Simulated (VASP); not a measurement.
A run of VASP 6.6.1 is set up as follows.

Contents of INCAR:

```
SYSTEM = Li2ScS2
PREC = Accurate
ENCUT = 750
EDIFF = 1E-6
ISMEAR = 0
SIGMA = 0.2
LREAL = .FALSE.
LASPH = .TRUE.
NELM = 120
ALGO = Normal
ISIF = 2
LWAVE = .FALSE.
LCHARG = .FALSE.
GGA = PE
NBANDS = 22
GGA_COMPAT = .FALSE.
```

KPOINTS

```
regular mesh
0
G
  4 4 3
  0 0 0
```

Contents of POSCAR:

```
Li2ScS2
1.0
    3.8236714556      0.0000000000      0.0000000000
   -1.9118357278      3.3113966162      0.0000000000
    0.0000000000      0.0000000000      6.3712109357
Li Sc S
2 1 2
Direct
    0.3333333333      0.6666666667      0.6351859512
    0.6666666667      0.3333333333      0.3648140488
    0.0000000000      0.0000000000      0.0000000000
    0.3333333333      0.6666666667      0.2380071926
    0.6666666667      0.3333333333      0.7619928074
```

Potentials or basis: VASP PAW PBE potentials, release 64 (Li_sv, Sc_sv, S).

Command:

```console
$ cat potpaw_PBE.64/Li_sv/POTCAR potpaw_PBE.64/Sc_sv/POTCAR potpaw_PBE.64/S/POTCAR > POTCAR
$ mpirun -np 1 vasp_std > vasp.out
```

Question: What does it give for the largest force?

Answer: 0.051 eV/Å.

Question: Predict the pressure.

Answer: 0.2 GPa.

Stress tensor (GPa, compression positive):
```
-0.08  0.00  0.00
 0.00 -0.08  0.00
 0.00  0.00  0.61
```

Caveat: the k points lie up to 0.47 Å⁻¹ apart, too coarse for converged energies and pressures of a metal.

Time and hardware: the PBE single point behind this (5 atoms in its input) took 48 s of wall time on one MPI rank of Intel Xeon 8481C. The host was shared with other jobs.
